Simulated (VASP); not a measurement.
# ZnO in VASP: notebook

ZnO is run at these levels: PBE; tasks: single point.

Program: VASP 6.6.1. These are calculated values, not measurements. Logs are shortened: lines on timing, memory, paths and dates and some standing lists are left out, and cuts for length are marked.

## (1) The cell of the first run

The cell holds a slab with vacuum, 2 atoms: a = 3.325 Å, b = 3.325 Å, c = 28.000 Å, α = 90.00°, β = 90.00°, γ = 120.00°.

## (2) Single point, PBE

The input, INCAR:

```
  PREC = Accurate
  ENCUT = 520
  EDIFF = 1E-6
  ISMEAR = 0
  SIGMA = 0.02
  LREAL = False
  LASPH = True
  NELM = 120
  ALGO = Normal
  ISIF = 2
  LWAVE = False
  LCHARG = False
  LDIPOL = True
  IDIPOL = 3
  DIPOL = 0.5 0.5 0.500
  GGA = PE
  NBANDS = 16
  GGA_COMPAT = False
  NELMDL = -8
```

The input, KPOINTS:

```
Automatic mesh
0
Gamma
  9 9 1
```

The input, POSCAR:

```
ZnO
1.0
    3.3250000000      0.0000000000      0.0000000000
   -1.6625000000      2.8795344676      0.0000000000
    0.0000000000      0.0000000000     28.0000000000
Zn O
1 1
Direct
    0.3333333333      0.6666666667      0.5101964286
    0.6666666667      0.3333333333      0.4898035714
```

Potentials or basis: VASP PAW PBE potentials, release 64 (Zn, O).

The run is started by

```sh
cat potpaw_PBE.64/Zn/POTCAR potpaw_PBE.64/O/POTCAR > POTCAR
mpirun -np 1 vasp_std > vasp.out
```

OUTCAR:

```text
PREC = Accurate
   ENCUT = 520
   EDIFF = 1E-6
   ISMEAR = 0
   LREAL = False
   LASPH = True
   NELM = 120
   ISIF = 2
   GGA = PE
   NELMDL = -8

 ion  position               nearest neighbor table
   1  0.333  0.667  0.510-   2 2.00   2 2.00   2 2.00
   2  0.667  0.333  0.490-   1 2.00   1 2.00   1 2.00

  LATTYP: Found a hexagonal cell.
 ALAT       =     3.3250000000
 C/A-ratio  =     8.4210526316

  Lattice vectors:

 A1 = (   3.3250000000,   0.0000000000,   0.0000000000)
 A2 = (  -1.6625000000,   2.8795344676,   0.0000000000)
 A3 = (   0.0000000000,   0.0000000000,  28.0000000000)

Analysis of symmetry for initial positions (statically):
=====================================================================
 Subroutine PRICEL returns:
 Original cell was already a primitive cell.

 Routine SETGRP: Setting up the symmetry group for a
 hexagonal supercell.

 Subroutine GETGRP returns: Found  6 space group operations
 (whereof  6 operations were pure point group operations)
 out of a pool of 24 trial point group operations.

The static configuration has the point symmetry C_3v.

Analysis of symmetry for dynamics (positions and initial velocities):
=====================================================================
 Subroutine PRICEL returns:
 Original cell was already a primitive cell.

 Routine SETGRP: Setting up the symmetry group for a
 hexagonal supercell.

 Subroutine GETGRP returns: Found  6 space group operations
 (whereof  6 operations were pure point group operations)
 out of a pool of 24 trial point group operations.

The dynamic configuration has the point symmetry C_3v.

 Subroutine INISYM returns: Found  6 space group operations
 (whereof  6 operations are pure point group operations),
 and found     1 'primitive' translations

----------------------------------------------------------------------------------------

                                     Primitive cell

  volume of cell :     268.0847

  direct lattice vectors                    reciprocal lattice vectors
     3.325000000  0.000000000  0.000000000     0.300751880  0.173639179  0.000000000
    -1.662500000  2.879534468  0.000000000     0.000000000  0.347278357  0.000000000
     0.000000000  0.000000000 28.000000000     0.000000000  0.000000000  0.035714286

  length of vectors
     3.325000000  3.325000000 28.000000000     0.347278357  0.347278357  0.035714286

  position of ions in fractional coordinates (direct lattice)
     0.333333333  0.666666667  0.510196429
     0.666666667  0.333333333  0.489803571

  ion indices of the primitive-cell ions
   primitive index   ion index
                 1           1
                 2           2

----------------------------------------------------------------------------------------

 KPOINTS: Automatic mesh

Automatic generation of k-mesh.
 Grid dimensions read from file:
 generate k-points for:    9    9    1

 Generating k-lattice:

  Cartesian coordinates                     Fractional coordinates (reciprocal lattice)
     0.033416876  0.019293242  0.000000000     0.111111111  0.000000000  0.000000000
     0.000000000  0.038586484  0.000000000     0.000000000  0.111111111  0.000000000
     0.000000000  0.000000000  0.035714286     0.000000000  0.000000000  1.000000000

  Length of vectors
     0.038586484  0.038586484  0.035714286

  Shift w.r.t. Gamma in fractional coordinates (k-lattice)
     0.000000000  0.000000000  0.000000000

 Subroutine IBZKPT returns following result:
 ===========================================

 Found     12 irreducible k-points:

 Following reciprocal coordinates:
            Coordinates               Weight
  0.000000  0.000000  0.000000      1.000000
  0.111111 -0.000000  0.000000      6.000000
  0.222222  0.000000  0.000000      6.000000
  0.333333  0.000000  0.000000      6.000000
  0.444444  0.000000  0.000000      6.000000
  0.111111  0.111111  0.000000      6.000000
  0.222222  0.111111  0.000000     12.000000
  0.333333  0.111111  0.000000     12.000000
  0.444444  0.111111  0.000000      6.000000
  0.222222  0.222222  0.000000      6.000000
  0.333333  0.222222  0.000000     12.000000
  0.333333  0.333333  0.000000      2.000000
   k-points           NKPTS =     12   k-points in BZ     NKDIM =     12   number of bands    NBANDS=     16
   number of dos      NEDOS =    301   number of ions     NIONS =      2
   total plane-waves  NPLWV = 164640
   dimension x,y,z NGX =    28 NGY =   28 NGZ =  210
   dimension x,y,z NGXF=    56 NGYF=   56 NGZF=  420
   ions per type =               1   1
   NGX,Y,Z   is equivalent  to a cutoff of  14.00, 14.00, 12.47 a.u.
   NGXF,Y,Z  is equivalent  to a cutoff of  28.00, 28.00, 24.94 a.u.
 SYSTEM =  unknown system
   PREC   = accura    normal or accurate (medium, high low for compatibility)
   ISTART =      0    job   : 0-new  1-cont  2-samecut
   ICHARG =      2    charge: 1-file 2-atom 10-const
   ISPIN  =      1    spin polarized calculation?
   LNONCOLLINEAR =      F non collinear calculations
   LSORBIT =      F    spin-orbit coupling
   LASPH  =      T    aspherical Exc in radial PAW
   ENCUT  =  520.0 eV  38.22 Ry    6.18 a.u.   6.18  6.18 52.06*2*pi/ulx,y,z
   NELM   =    120;   NELMIN=  2; NELMDL= -8     # of ELM steps
   EDIFF  = 0.1E-05   stopping-criterion for ELM
   LREAL  =      F    real-space projection
   EDIFFG = 0.1E-04   stopping-criterion for IOM
   NSW    =      0    number of steps for IOM
   IBRION =     -1    ionic relax: 0-MD 1-quasi-New 2-CG
   NFREE  =      0    steps in history (QN), initial steepest desc. (CG)
   ISIF   =      2    stress and relaxation
   ISYM   =      2    0-nonsym 1-usesym 2-fastsym
   POTIM  = 0.5000    time-step for ionic-motion
   TEBEG  =    0.0;   TEEND  =   0.0 temperature during run
   PSTRESS=    0.0 pullay stress
   NELECT =      18.0000    total number of electrons
   NUPDOWN=      -1.0000    fix difference up-down
   EMIN   =  10.00;   EMAX   =-10.00  energy-range for DOS
   EFERMI =   0.00;   METHOD = LEGACY
   ISMEAR =     0;   SIGMA  =   0.02  broadening in eV -4-tet -1-fermi 0-gaus
   EFERMI_NEDOS =   21; number of points for ismear=-14 and -15
   IALGO  =     38    algorithm
   IMIX   =      4    mixing-type and parameters
     AMIX     =   0.40;   BMIX     =  1.00
     AMIX_MAG =   1.60;   BMIX_MAG =  1.00
  volume/ion in A,a.u.               =     134.04       904.56
  Fermi-wavevector in a.u.,A,eV,Ry     =   0.665388  1.257401  6.023861  0.442741
  Thomas-Fermi vector in A             =   1.739368
   LORBIT       =      0    0 simple, 1 ext, 2 COOP (PROOUT), +10 PAW based schemes
   GGA     = PE    functional components
   LHFCALC =     F    Hartree Fock is set to
   AEXX    =    0.0000 exact exchange contribution
   IVDW    =     0    specifies the selected vdW correction
   LEPSILON=     F    determine dielectric tensor
   LRPA    =     F    only Hartree local field effects (RPA)
 non-spin polarized calculation
 Gauss-broadening in eV      SIGMA  =   0.02
  energy-cutoff  :      520.00
  volume of cell :      268.08
 maximum number of plane-waves:      7246
 NGX is ok and might be reduce to    28
   NGX = 13   NGY = 13   NGZ =105

 dipolmoment           0.000000      0.000000      0.000000 electrons x Angstroem

 number of electron      18.0000000 magnetization

 dipolmoment           0.000000      0.000000     -0.169663 electrons x Angstroem

 Free energy of the ion-electron system (eV)
  ---------------------------------------------------
  ext. energy  EPLUGINS =         0.00000000
  ---------------------------------------------------
  free energy    TOTEN  =        -7.91261917 eV

  energy without entropy =       -7.91261917  energy(sigma->0) =       -7.91261917

 E-fermi :  -5.0584     XC(G=0):  -1.4974

 val. band max:       -5.1583495914   @ k =   0.0000   0.0000   0.0000
 cond. band min:      -3.8445766549   @ k =   0.0000   0.0000   0.0000
 fundamental gap:      1.3137729366
 Fermi energy:        -5.0584300229

 k-point     1 :       0.0000    0.0000    0.0000
  band No.  band energies     occupation
      1     -21.7851      2.00000
      2     -10.6429      2.00000
      3     -10.6429      2.00000
      4     -10.1723      2.00000
      5      -9.8831      2.00000
      6      -9.8831      2.00000
[... 8 lines left out ...]
     15       1.9059      0.00000
     16       2.2104      0.00000

 k-point     2 :       0.1111   -0.0000    0.0000
  band No.  band energies     occupation
      1     -21.7412      2.00000
      2     -10.6603      2.00000
      3     -10.5964      2.00000
      4     -10.1473      2.00000
      5      -9.9064      2.00000
      6      -9.8815      2.00000
[... 8 lines left out ...]
     15       2.1013      0.00000
     16       2.4413      0.00000

 k-point     3 :       0.2222    0.0000    0.0000
  band No.  band energies     occupation
      1     -21.6285      2.00000
      2     -10.6630      2.00000
      3     -10.4783      2.00000
      4     -10.1028      2.00000
      5      -9.9366      2.00000
      6      -9.8674      2.00000
[... 8 lines left out ...]
     15       2.6783      0.00000
     16       3.1202      0.00000

 k-point     4 :       0.3333    0.0000    0.0000
  band No.  band energies     occupation
      1     -21.4974      2.00000
      2     -10.5980      2.00000
      3     -10.3525      2.00000
      4     -10.0611      2.00000
      5      -9.9006      2.00000
      6      -9.8206      2.00000
[... 8 lines left out ...]
     15       3.2855      0.00000
     16       3.8295      0.00000
[... 96 lines left out ...]
 k-point    10 :       0.2222    0.2222    0.0000
  band No.  band energies     occupation
      1     -21.4403      2.00000
      2     -10.4289      2.00000
      3     -10.3749      2.00000
      4     -10.0825      2.00000
      5      -9.8805      2.00000
      6      -9.7376      2.00000
[... 8 lines left out ...]
     15       3.4124      0.00000
     16       4.2419      0.00000

 k-point    11 :       0.3333    0.2222    0.0000
  band No.  band energies     occupation
      1     -21.3741      2.00000
      2     -10.3646      2.00000
      3     -10.2654      2.00000
      4     -10.0630      2.00000
      5      -9.8267      2.00000
      6      -9.5610      2.00000
[... 8 lines left out ...]
     15       4.2193      0.00000
     16       4.8217      0.00000

 k-point    12 :       0.3333    0.3333    0.0000
  band No.  band energies     occupation
      1     -21.3517      2.00000
      2     -10.3468      2.00000
      3     -10.1496      2.00000
      4     -10.1167      2.00000
      5      -9.8167      2.00000
      6      -9.4367      2.00000
[... 8 lines left out ...]
     15       5.0117      0.00000
     16       5.1103      0.00000

------------------------ aborting loop because EDIFF is reached ----------------------------------------

 vacuum level on the upper side and lower side of the slab       (xc-potential included)        -1.581         1.564

  FORCE on cell =-STRESS in cart. coord.  units (eV):
  Direction    XX          YY          ZZ          XY          YZ          ZX
  --------------------------------------------------------------------------------------
  -------------------------------------------------------------------------------------
  Total       -2.1064843     -2.1064843     -1.2191735     -0.0000000      0.0000000     -0.0000000
  in kB      -12.5891625    -12.5891625     -7.2862508     -0.0000000      0.0000000     -0.0000000
  external PRESSURE =     -10.8215253 kB  Pullay stress =       0.0000000 kB

 VOLUME and BASIS-vectors are now :
 -----------------------------------------------------------------------------
  energy-cutoff  :      520.00
  volume of cell :      268.08
      direct lattice vectors                 reciprocal lattice vectors
     3.325000000  0.000000000  0.000000000     0.300751880  0.173639179  0.000000000
    -1.662500000  2.879534468  0.000000000     0.000000000  0.347278357  0.000000000
     0.000000000  0.000000000 28.000000000     0.000000000  0.000000000  0.035714286

 POSITION                                       TOTAL-FORCE (eV/Angst)
 -----------------------------------------------------------------------------------
     -0.00000      1.91969     14.28550         0.000000      0.000000     -2.114087
      1.66250      0.95984     13.71450        -0.000000     -0.000000      2.114087
 -----------------------------------------------------------------------------------
    total drift:                                0.000001     -0.000001     -0.001965

  FREE ENERGIE OF THE ION-ELECTRON SYSTEM (eV)
  ---------------------------------------------------
  free  energy   TOTEN  =        -7.9126191705 eV

  energy  without entropy=       -7.9126191705  energy(sigma->0) =       -7.91261917

 vacuum level on the upper side and lower side of the slab        -1.029         2.178
```

It took 2.2 min on 1 thread of Intel Xeon 8481C, shared host; peak memory 0.4 GiB.

What came out:

| Item | Value |
| --- | --- |
| Free energy | -7.9126 eV |
| Largest force | 2.114 eV/Å |
| Band gap on the k mesh | 1.31 eV |

Forces on the atoms (eV/Å):
```
Zn   0.000  0.000 -2.114
O    0.000  0.000  2.114
```

Levels at points of the mesh, in eV from the valence-band top:
| k point | band 6 | band 7 | band 8 | band 9 | band 10 | band 11 | band 12 | band 13 |
| --- | --- | --- | --- | --- | --- | --- | --- | --- |
| (0.00, 0.00, 0.00) | -4.72 | -2.39 | 0.00 | 0.00 | 1.31 | 3.92 | 4.45 | 5.24 |

## (3) Single point, PBE

This run uses another cell than the first one.

The input, INCAR:

```
PREC = Accurate
ENCUT = 520
EDIFF = 1E-6
ISMEAR = 0
SIGMA = 0.02
LREAL = F
LASPH = T
NELM = 120
ALGO = Normal
ISIF = 2
LWAVE = F
LCHARG = F
LDIPOL = T
IDIPOL = 3
DIPOL = 0.5 0.5 0.500
GGA = PE
NBANDS = 16
GGA_COMPAT = F
NELMDL = -8
```

The input, KPOINTS:

```
regular mesh
0
Gamma
  9 9 1
```

The input, POSCAR:

```
ZnO
1.0
    3.4090000000      0.0000000000      0.0000000000
   -1.7045000000      2.9522806015      0.0000000000
    0.0000000000      0.0000000000     28.0000000000
Zn O
1 1
Direct
    0.3333333333      0.6666666667      0.5178571429
    0.6666666667      0.3333333333      0.4821428571
```

Potentials or basis: VASP PAW PBE potentials, release 64 (Zn, O).

The run is started by

```sh
cat potpaw_PBE.64/Zn/POTCAR potpaw_PBE.64/O/POTCAR > POTCAR
mpirun -np 1 vasp_std > vasp.out
```

Wall time 1.8 min (1 thread of Intel Xeon 8481C, shared host); peak memory 0.41 GiB.

The run converged. Its results:

- Free energy: -6.4408 eV
- Largest force: 3.912 eV/Å
- Band gap on the k mesh: 0.58 eV

Forces in eV/Å, atoms in the order of the input:
```
Zn   0.000  0.000 -3.912
O    0.000  0.000  3.912
```

Levels at points of the mesh, in eV from the valence-band top:
| k point | band 5 | band 6 | band 7 | band 8 | band 9 | band 10 | band 11 | band 12 | band 13 | band 14 |
| --- | --- | --- | --- | --- | --- | --- | --- | --- | --- | --- |
| (0.00, 0.00, 0.00) | -5.19 | -5.19 | -2.98 | 0.00 | 0.00 | 0.58 | 3.33 | 3.92 | 4.78 | 5.75 |

Caveat: semilocal functionals underestimate gaps, and a narrow one can read as zero.

## (4) Single point, PBE

This run uses another cell than the first one.

The input, INCAR:

```
PREC = Accurate
ENCUT = 520
EDIFF = 1E-6
ISMEAR = 0
SIGMA = 0.02
LREAL = False
LASPH = True
NELM = 120
ALGO = Normal
ISIF = 2
LWAVE = False
LCHARG = True
LDIPOL = True
IDIPOL = 3
DIPOL = 0.5 0.5 0.500
GGA = PE
LELF = True
LVHAR = True
LVACPOTAV = True
NBANDS = 16
GGA_COMPAT = False
NELMDL = -8
```

The input, KPOINTS:

```
Automatic mesh
0
Gamma
  9 9 1
```

The input, POSCAR:

```
ZnO
1.0
    3.4090000000      0.0000000000      0.0000000000
   -1.7045000000      2.9522806015      0.0000000000
    0.0000000000      0.0000000000     28.0000000000
Zn O
1 1
Direct
    0.3333333333      0.6666666667      0.5153035714
    0.6666666667      0.3333333333      0.4846964286
```

The run is started by

```sh
cat potpaw_PBE.64/Zn/POTCAR potpaw_PBE.64/O/POTCAR > POTCAR
mpirun -np 1 vasp_std > vasp.out
```

It took 2.9 min on 1 thread of Intel Xeon 8481C, shared host; peak memory 0.41 GiB.

Results (log left out):

```
Free energy            : -6.9667 eV
Largest force          : 3.424 eV/Å
Band gap on the k mesh : 0.91 eV
```

Forces in eV/Å, atoms in the order of the input:
```
Zn   0.000  0.000 -3.424
O    0.000  0.000  3.424
```

Levels at points of the mesh, in eV from the valence-band top:
```
           k point  band 7  band 8  band 9  band 10  band 11  band 12
(0.00, 0.00, 0.00)   -2.64    0.00    0.00     0.91     3.59     4.17
```

## (5) The runs side by side

| cell | gap on the mesh (eV) | largest force (eV/Å) |
| --- | --- | --- |
| a = 3.325, b = 3.325, c = 28.000 Å, angles 90.0, 90.0, 120.0°, 2 atoms, atomic positions A | 1.31 | 2.11 |
| a = 3.409, b = 3.409, c = 28.000 Å, angles 90.0, 90.0, 120.0°, 2 atoms, atomic positions B | 0.58 | 3.91 |
| a = 3.409, b = 3.409, c = 28.000 Å, angles 90.0, 90.0, 120.0°, 2 atoms, atomic positions C | 0.91 | 3.42 |

Alike in all rows: task single point; level PBE; potentials or basis VASP PAW PBE potentials, release 64 (Zn, O); no spin polarisation; k mesh 9 × 9 × 1; cutoff (eV) 520; smearing gaussian 0.02 eV.

Caveats: semilocal functionals underestimate gaps, and a narrow one can read as zero (at least some runs).

Absolute energies hang on the potentials; compare differences alone.
